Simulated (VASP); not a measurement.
Si16C (a cell with a defect), 17 atoms in the cell. The cell holds a defect, 17 atoms: a = 7.679 Å, b = 7.679 Å, c = 7.679 Å, α = 60.00°, β = 60.00°, γ = 60.00°. 

* Program: VASP 6.6.1
* Task: single point
* Functional: PBE
* Potentials or basis: VASP PAW PBE potentials, release 64 (Si, C)
* Cutoff: 520 eV
* k mesh: 2 × 2 × 2
* Occupations: fermi-dirac, width 0.05 eV
* Spin: collinear spin
* Starting moments: [0.0, 0.0, 0.0, 0.0, 0.0, 0.0, 0.0, 0.0, 0.0, 0.0, 0.0, 0.0, 0.0, 0.0, 0.0, 0.0, 1.0] μB
* Dipole correction: no
* Further INCAR settings: ALGO = Normal; EDIFF = 1e-06; NBANDS = 52

Potentials or basis: VASP PAW PBE potentials, release 64 (Si, C).

The run is started by

```console
$ cat potpaw_PBE.64/Si/POTCAR potpaw_PBE.64/C/POTCAR > POTCAR
$ mpirun -np 1 vasp_std > vasp.out
```

Hardware: 1 thread of Oxide Virtual Turin-like Processor, with other jobs on the host.

Problem. Estimate the wall time of this run.

Solution. Wall time 12 min on 1 thread of Oxide Virtual Turin-like Processor (shared host), peak memory 0.71 GiB. Counts: scf iterations 16, k points 8.
